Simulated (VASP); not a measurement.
# ZrAs3 (Fm-3m) in VASP: single point with PBE

Aim: the single point of ZrAs3 with PBE.

Program: VASP 6.6.1. These are calculated values, not measurements. Logs are shortened: lines on timing, memory, paths and dates and some standing lists are left out, and cuts for length are marked.

## (1) The cell of the first run

The structure is cubic, space group Fm-3m (No. 225). The conventional cell has a = 6.776 Å, b = 6.776 Å, c = 6.776 Å, α = 90.00°, β = 90.00°, γ = 90.00°. Zr (site symmetry m-3m) has 14 As at 2.93 to 3.39 Å within 3.9 Å. Within 3.9 Å of As (site symmetry -43m) lie 4 Zr at 2.93 Å and 10 As at 2.93 to 3.39 Å. As (site symmetry m-3m) has 8 As at 2.93 Å and 6 Zr at 3.39 Å within 3.9 Å.

## (2) Single point, PBE

Contents of INCAR:

```
ALGO = Normal ; EDIFF = 1E-6
ENCUT = 500 ; GGA = PE
GGA_COMPAT = False ; ISIF = 2
ISMEAR = 0 ; LASPH = True
LCHARG = True ; LELF = True
LREAL = False ; LVHAR = True
LWAVE = False ; NBANDS = 22
NELM = 120 ; PREC = Accurate
SIGMA = 0.1
```

Contents of KPOINTS:

```
k-points
0
Gamma
  12 12 12
```

Contents of POSCAR:

```
ZrAs3
1.0
    0.0000000000      3.3879630268      3.3879630268
    3.3879630268      0.0000000000      3.3879630268
    3.3879630268      3.3879630268      0.0000000000
Zr As
1 3
Direct
    0.5000000000      0.5000000000      0.5000000000
    0.2500000000      0.2500000000      0.2500000000
    0.7500000000      0.7500000000      0.7500000000
    0.0000000000      0.0000000000      0.0000000000
```

Potentials or basis: VASP PAW PBE potentials, release 64 (Zr_sv, As).

The run is started by

```sh
> cat potpaw_PBE.64/Zr_sv/POTCAR potpaw_PBE.64/As/POTCAR > POTCAR
> mpirun -np 1 vasp_std > vasp.out
```

OUTCAR:

```text
EDIFF = 1E-6
   ENCUT = 500
   GGA = PE
   ISIF = 2
   ISMEAR = 0
   LASPH = True
   LREAL = False
   NELM = 120
   PREC = Accurate

 ion  position               nearest neighbor table
   1  0.500  0.500  0.500-   2 2.93   3 2.93   2 2.93   2 2.93   2 2.93   3 2.93   3 2.93   3 2.93
                             4 3.39   4 3.39   4 3.39   4 3.39   4 3.39   4 3.39
   2  0.250  0.250  0.250-   1 2.93   1 2.93   1 2.93   1 2.93
   3  0.750  0.750  0.750-   1 2.93   1 2.93   1 2.93   1 2.93
   4  0.000  0.000  0.000-   1 3.39   1 3.39   1 3.39   1 3.39   1 3.39   1 3.39

  LATTYP: Found a face centered cubic cell.
 ALAT       =     6.7759260536

  Lattice vectors:

 A1 = (   0.0000000000,   3.3879630268,   3.3879630268)
 A2 = (   3.3879630268,   0.0000000000,   3.3879630268)
 A3 = (   3.3879630268,   3.3879630268,   0.0000000000)

Analysis of symmetry for initial positions (statically):
=====================================================================
 Subroutine PRICEL returns:
 Original cell was already a primitive cell.

 Routine SETGRP: Setting up the symmetry group for a
 face centered cubic supercell.

 Subroutine GETGRP returns: Found 48 space group operations
 (whereof 48 operations were pure point group operations)
 out of a pool of 48 trial point group operations.

The static configuration has the point symmetry O_h .

Analysis of symmetry for dynamics (positions and initial velocities):
=====================================================================
 Subroutine PRICEL returns:
 Original cell was already a primitive cell.

 Routine SETGRP: Setting up the symmetry group for a
 face centered cubic supercell.

 Subroutine GETGRP returns: Found 48 space group operations
 (whereof 48 operations were pure point group operations)
 out of a pool of 48 trial point group operations.

The dynamic configuration has the point symmetry O_h .

 Subroutine INISYM returns: Found 48 space group operations
 (whereof 48 operations are pure point group operations),
 and found     1 'primitive' translations

----------------------------------------------------------------------------------------

                                     Primitive cell

  volume of cell :      77.7761

  direct lattice vectors                    reciprocal lattice vectors
     0.000000000  3.387963027  3.387963027    -0.147581304  0.147581304  0.147581304
     3.387963027  0.000000000  3.387963027     0.147581304 -0.147581304  0.147581304
     3.387963027  3.387963027  0.000000000     0.147581304  0.147581304 -0.147581304

  length of vectors
     4.791303261  4.791303261  4.791303261     0.255618316  0.255618316  0.255618316

  position of ions in fractional coordinates (direct lattice)
     0.500000000  0.500000000  0.500000000
     0.250000000  0.250000000  0.250000000
     0.750000000  0.750000000  0.750000000
     0.000000000  0.000000000  0.000000000

  ion indices of the primitive-cell ions
   primitive index   ion index
                 1           1
                 2           2
                 3           3
                 4           4

----------------------------------------------------------------------------------------

 KPOINTS: k-points

Automatic generation of k-mesh.
 Grid dimensions read from file:
 generate k-points for:   12   12   12

 Generating k-lattice:

  Cartesian coordinates                     Fractional coordinates (reciprocal lattice)
    -0.012298442  0.012298442  0.012298442     0.083333333  0.000000000  0.000000000
     0.012298442 -0.012298442  0.012298442     0.000000000  0.083333333  0.000000000
     0.012298442  0.012298442 -0.012298442     0.000000000  0.000000000  0.083333333

  Length of vectors
     0.021301526  0.021301526  0.021301526

  Shift w.r.t. Gamma in fractional coordinates (k-lattice)
     0.000000000  0.000000000  0.000000000

 Subroutine IBZKPT returns following result:
 ===========================================

 Found     72 irreducible k-points:

 Following reciprocal coordinates:
            Coordinates               Weight
  0.000000  0.000000  0.000000      1.000000
  0.083333  0.000000  0.000000      8.000000
  0.166667  0.000000  0.000000      8.000000
  0.250000  0.000000  0.000000      8.000000
  0.333333  0.000000  0.000000      8.000000
  0.416667  0.000000  0.000000      8.000000
[... 16 lines left out ...]
  0.500000  0.166667  0.000000     24.000000
 -0.416667  0.166667  0.000000     24.000000
 [... further k-points ...]
   k-points           NKPTS =     72   k-points in BZ     NKDIM =     72   number of bands    NBANDS=     22
   number of dos      NEDOS =    301   number of ions     NIONS =      4
   total plane-waves  NPLWV =  46656
   dimension x,y,z NGX =    36 NGY =   36 NGZ =   36
   dimension x,y,z NGXF=    72 NGYF=   72 NGZF=   72
   ions per type =               1   3
   NGX,Y,Z   is equivalent  to a cutoff of  12.49, 12.49, 12.49 a.u.
   NGXF,Y,Z  is equivalent  to a cutoff of  24.98, 24.98, 24.98 a.u.
 SYSTEM =  unknown system
   PREC   = accura    normal or accurate (medium, high low for compatibility)
   ISTART =      0    job   : 0-new  1-cont  2-samecut
   ICHARG =      2    charge: 1-file 2-atom 10-const
   ISPIN  =      1    spin polarized calculation?
   LNONCOLLINEAR =      F non collinear calculations
   LSORBIT =      F    spin-orbit coupling
   LASPH  =      T    aspherical Exc in radial PAW
   ENCUT  =  500.0 eV  36.75 Ry    6.06 a.u.   8.74  8.74  8.74*2*pi/ulx,y,z
   NELM   =    120;   NELMIN=  2; NELMDL= -5     # of ELM steps
   EDIFF  = 0.1E-05   stopping-criterion for ELM
   LREAL  =      F    real-space projection
   EDIFFG = 0.1E-04   stopping-criterion for IOM
   NSW    =      0    number of steps for IOM
   IBRION =     -1    ionic relax: 0-MD 1-quasi-New 2-CG
   NFREE  =      0    steps in history (QN), initial steepest desc. (CG)
   ISIF   =      2    stress and relaxation
   ISYM   =      2    0-nonsym 1-usesym 2-fastsym
   POTIM  = 0.5000    time-step for ionic-motion
   TEBEG  =    0.0;   TEEND  =   0.0 temperature during run
   PSTRESS=    0.0 pullay stress
   NELECT =      27.0000    total number of electrons
   NUPDOWN=      -1.0000    fix difference up-down
   EMIN   =  10.00;   EMAX   =-10.00  energy-range for DOS
   EFERMI =   0.00;   METHOD = LEGACY
   ISMEAR =     0;   SIGMA  =   0.10  broadening in eV -4-tet -1-fermi 0-gaus
   EFERMI_NEDOS =   21; number of points for ismear=-14 and -15
   IALGO  =     38    algorithm
   IMIX   =      4    mixing-type and parameters
     AMIX     =   0.40;   BMIX     =  1.00
     AMIX_MAG =   1.60;   BMIX_MAG =  1.00
  volume/ion in A,a.u.               =      19.44       131.21
  Fermi-wavevector in a.u.,A,eV,Ry     =   1.150573  2.174267 18.011633  1.323818
  Thomas-Fermi vector in A             =   2.287236
   LORBIT       =      0    0 simple, 1 ext, 2 COOP (PROOUT), +10 PAW based schemes
   GGA     = PE    functional components
   LHFCALC =     F    Hartree Fock is set to
   AEXX    =    0.0000 exact exchange contribution
   IVDW    =     0    specifies the selected vdW correction
   LEPSILON=     F    determine dielectric tensor
   LRPA    =     F    only Hartree local field effects (RPA)
 non-spin polarized calculation
 Gauss-broadening in eV      SIGMA  =   0.10
  energy-cutoff  :      500.00
  volume of cell :       77.78
 maximum number of plane-waves:      1996
   NGX = 17   NGY = 17   NGZ = 17

 number of electron      27.0000001 magnetization

 Free energy of the ion-electron system (eV)
  ---------------------------------------------------
  ext. energy  EPLUGINS =         0.00000000
  ---------------------------------------------------
  free energy    TOTEN  =       -22.62463167 eV

  energy without entropy =      -22.60047668  energy(sigma->0) =      -22.61255417

 E-fermi :   7.5910     XC(G=0): -10.9848

 val. band max:        7.5859313904   @ k =  -0.2500   0.2500   0.0000
 cond. band min:       7.5930535503   @ k =   0.3333   0.2500   0.0000
 fundamental gap:      0.0071221599
 Fermi energy:         7.5910094656

 k-point     1 :       0.0000    0.0000    0.0000
  band No.  band energies     occupation
      1     -41.7540      2.00000
      2     -19.7806      2.00000
      3     -19.7806      2.00000
      4     -19.7806      2.00000
      5      -6.4851      2.00000
      6      -1.3750      2.00000
[... 14 lines left out ...]
     21      12.0643      0.00000
     22      13.6636      0.00000

 k-point     2 :       0.0833    0.0000    0.0000
  band No.  band energies     occupation
      1     -41.7540      2.00000
      2     -19.7825      2.00000
      3     -19.7808      2.00000
      4     -19.7808      2.00000
      5      -6.4218      2.00000
      6      -1.4863      2.00000
[... 14 lines left out ...]
     21      12.2738      0.00000
     22      14.0418      0.00000

 k-point     3 :       0.1667    0.0000    0.0000
  band No.  band energies     occupation
      1     -41.7538      2.00000
      2     -19.7877      2.00000
      3     -19.7815      2.00000
      4     -19.7815      2.00000
      5      -6.2351      2.00000
      6      -1.7998      2.00000
[... 14 lines left out ...]
     21      12.3983      0.00000
     22      15.0168      0.00000
[... 476 lines left out ...]
 k-point    23 :       0.5000    0.1667    0.0000
  band No.  band energies     occupation
      1     -41.7532      2.00000
      2     -19.8059      2.00000
      3     -19.7883      2.00000
      4     -19.7855      2.00000
      5      -4.7822      2.00000
      6      -3.5451      2.00000
[... 14 lines left out ...]
     21      12.7626      0.00000
     22      13.7762      0.00000

 k-point    24 :      -0.4167    0.1667    0.0000
  band No.  band energies     occupation
      1     -41.7532      2.00000
      2     -19.8061      2.00000
      3     -19.7893      2.00000
      4     -19.7850      2.00000
      5      -4.6911      2.00000
      6      -3.6471      2.00000
[... 14 lines left out ...]
     21      12.1763      0.00000
     22      13.4503      0.00000

 [... further k-points ...]

------------------------ aborting loop because EDIFF is reached ----------------------------------------

  FORCE on cell =-STRESS in cart. coord.  units (eV):
  Direction    XX          YY          ZZ          XY          YZ          ZX
  --------------------------------------------------------------------------------------
  -------------------------------------------------------------------------------------
  Total        0.0633745      0.0633745      0.0633745     -0.0000000      0.0000000      0.0000000
  in kB        1.3055076      1.3055076      1.3055076     -0.0000000      0.0000000      0.0000000
  external PRESSURE =       1.3055076 kB  Pullay stress =       0.0000000 kB

 VOLUME and BASIS-vectors are now :
 -----------------------------------------------------------------------------
  energy-cutoff  :      500.00
  volume of cell :       77.78
      direct lattice vectors                 reciprocal lattice vectors
     0.000000000  3.387963027  3.387963027    -0.147581304  0.147581304  0.147581304
     3.387963027  0.000000000  3.387963027     0.147581304 -0.147581304  0.147581304
     3.387963027  3.387963027  0.000000000     0.147581304  0.147581304 -0.147581304

 POSITION                                       TOTAL-FORCE (eV/Angst)
 -----------------------------------------------------------------------------------
      3.38796      3.38796      3.38796        -0.000000      0.000000      0.000000
      1.69398      1.69398      1.69398        -0.000000     -0.000000     -0.000000
      5.08194      5.08194      5.08194         0.000000      0.000000      0.000000
      0.00000      0.00000      0.00000        -0.000000      0.000000      0.000000
 -----------------------------------------------------------------------------------
    total drift:                                0.000000      0.000000      0.000000

  FREE ENERGIE OF THE ION-ELECTRON SYSTEM (eV)
  ---------------------------------------------------
  free  energy   TOTEN  =       -22.6246316696 eV

  energy  without entropy=      -22.6004766769  energy(sigma->0) =      -22.61255417
```

It took 100 s on 1 thread of Intel Xeon (Emerald Rapids), shared host; peak memory 0.27 GiB.

What came out:

```
Free energy            : -22.6246 eV
Pressure               : 0.1 GPa
Band gap on the k mesh : zero (an odd number of electrons rules out a gap without spin polarisation)
```

Caveat: an odd number of electrons without spin polarisation forces a metal; a magnetic or distorted state may lie lower.
